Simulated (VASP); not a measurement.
Write the native input for VASP 6.6.1 that does the following.

* Task: single point
* Functional: LDA
* Potentials or basis: VASP PAW LDA potentials, release 64 (Ni_sv_GW, O)
* Cutoff: 700 eV
* k mesh: 8 × 8 × 8
* Occupations: fermi-dirac, width 0.1 eV
* Spin: collinear spin, ferromagnetic start
* Starting moments: [2.0, 0.0] μB
* Hubbard terms: Ni d U = 6.2 eV
* Dipole correction: no
* Further INCAR settings: ALGO = Normal; EDIFF = 1e-06; NBANDS = 23

The structure of NiO lies in POSCAR:

```
NiO
1.0
    0.0000000000      2.1004800000      2.1004800000
    2.1004800000      0.0000000000      2.1004800000
    2.1004800000      2.1004800000      0.0000000000
Ni O
1 1
Direct
    0.0000000000      0.0000000000      0.0000000000
    0.5000000000      0.5000000000      0.5000000000
```

These files were run (other wordings do the same):

INCAR

```
SYSTEM = NiO
PREC     = Accurate       ! precision mode
ENCUT    = 700            ! plane-wave cutoff, eV
EDIFF    = 1E-6           ! SCF threshold, eV
ISMEAR   = -1             ! smearing method
SIGMA    = 0.1            ! smearing width, eV
LREAL    = .FALSE.        ! projectors in reciprocal space
LASPH    = .TRUE.         ! aspherical terms in the spheres
NELM     = 200            ! most SCF steps
ALGO     = Normal         ! electronic algorithm
ISIF     = 2              ! what is computed and relaxed
LWAVE    = .FALSE.        ! write WAVECAR
LCHARG   = .FALSE.        ! write CHGCAR
ISPIN    = 2              ! spin polarisation
MAGMOM   = 2 0            ! initial moments
LORBIT   = 11             ! projections on sites
LMAXMIX  = 4              ! l up to which the mixer works
LDAU     = .TRUE.         ! DFT+U
LDAUTYPE = 2            
LDAUL    = 2 -1           ! shell
LDAUU    = 6.2 0          ! U, eV
LDAUJ    = 0 0          
LDAUPRINT= 1            
NBANDS   = 23             ! bands
GGA_COMPAT= .FALSE.
```

KPOINTS

```
Automatic mesh
0
G
  8 8 8
  0 0 0
```

Potentials or basis: VASP PAW LDA potentials, release 64 (Ni_sv_GW, O).

Run with:

```sh
$ cat potpaw_LDA.64/Ni_sv_GW/POTCAR potpaw_LDA.64/O/POTCAR > POTCAR
$ mpirun -np 1 vasp_std > vasp.out
```

Results of the run:

| Quantity | Value |
| --- | --- |
| Pressure | -11.4 GPa |
| Band gap on the k mesh | 1.98 eV (least direct gap 2.88 eV) |
| Net moment | 2.00 μB per cell |
| Site moments | Ni +1.76; O +0.20 μB |
| Valence electrons inside the program's atomic spheres | Ni 16.12; O 4.99 |

Caveat: the cell stands under tension; a cell with one magnetic atom can't hold antiferromagnetic order, which such compounds often take.

Wall time 62 s on 1 thread of Intel(R) Xeon(R) Platinum 8259CL CPU @ 2.50GHz (Skylake/Cascade Lake) (shared host), peak memory 0.18 GiB.
